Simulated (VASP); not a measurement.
The system is Cd2FeGe2.

```
Fe Ge Cd
1.0
     0.00000    4.25547    0.00000
     4.25547    0.00000    0.00000
     2.12773    2.12773   -5.42666
Fe Ge Cd
1 2 2
Direct
  0.00000 0.00000 0.00000
  0.39100 0.39100 0.21800
  0.60900 0.60900 0.78200
  0.75000 0.25000 0.50000
  0.25000 0.75000 0.50000
```

Base run:

| Item | Value |
| --- | --- |
| Program | VASP 6.6.1 |
| Functional | PBEsol |
| Dispersion | D4 |
| Potentials or basis | VASP PAW PBE potentials, release 64 (Fe, Ge_d, Cd) |
| Cutoff | 600 eV |
| k mesh | 5 × 5 × 5 |
| Occupations | fermi-dirac, width 0.1 eV |
| Spin | no spin polarisation |

Its results: band gap on the k mesh zero (bands 30 and 31 overlap by 0.08 eV); pressure 0.3 GPa; largest force 1.483 eV/Å.

Task: The run is repeated on the same cell with these changes: dispersion from D4 to none. What comes out?

Result: Band gap on the k mesh zero (bands 30 and 31 overlap by 0.08 eV); pressure 1.9 GPa; largest force 1.488 eV/Å.

Dispersion adds attraction, which lowers the pressure at fixed volume and, as a term added to the energy, leaves the levels alone.

Caveats: the PAW data sets were made with another functional, which shifts forces and pressure a little; the run has no spin polarisation.

Wall times with 5 atoms in the input: PBEsol single point, 2.1 min; PBEsol+D4 single point, 2.9 min. They ran on one MPI rank of Intel Xeon 8481C. Launch command: `mpirun -np 1 vasp_std > vasp.out`. Each time covers all that its run computed. The hosts were shared, so the times are rough.
